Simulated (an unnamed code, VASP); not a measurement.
One calculation of Hg, two programs

```
Hg
1.0
     0.00000    2.45082    2.45082
     2.45082    0.00000    2.45082
     2.45082    2.45082    0.00000
Hg
1
Direct
  0.00000 0.00000 0.00000
```

Alike in both runs: functional PBE; k mesh 6 × 6 × 6; occupations fermi-dirac, width 0.0143 eV; no spin polarisation.

The unnamed code relaxed the structure, and its values are those at the end. VASP's run is a single point on that final structure, the one shown.

```csv
,VASP,unnamed code
version,VASP 6.6.1,unnamed code
potentials or method,"VASP PAW PBE potentials, release 64 (Hg)",PAW plane waves
plane-wave cutoff (eV),500,420
valence electrons in the cell,12,20
```

The unnamed code gave:

| Item | Value |
| --- | --- |
| gap on the k mesh at the Fermi level (eV) | none |
| pressure (GPa) | 0.0 |

Estimate VASP's values.

gap on the k mesh at the Fermi level (eV): none; pressure (GPa): 0.1.

A gap of «none» marks a metal or a gap that the smearing closes. With one functional, cell and mesh, what is left measures potentials, basis and numerics. VASP's potentials hold 12 valence electrons a cell and the unnamed code's 20, so a difference there can come from the potentials and not from the codes.

The k mesh is coarse, so the values compare programs but aren't converged. Neither program's run includes spin-orbit coupling.

Time and hardware:

- unnamed code: 3.2 s of wall time on 1 thread of an Arm Neoverse V2, started by `dft run input.yaml --threads 1 --pin off --max-ram 2560MiB --backend cpu --events-out ev --progress --plain --runs-dir out`.

Each time is that of a single run on a host shared with other jobs, which can slow it. The unnamed code's time covers its whole relaxation, of 7 steps. The unnamed code was a development build. These times show the scale of the cost.
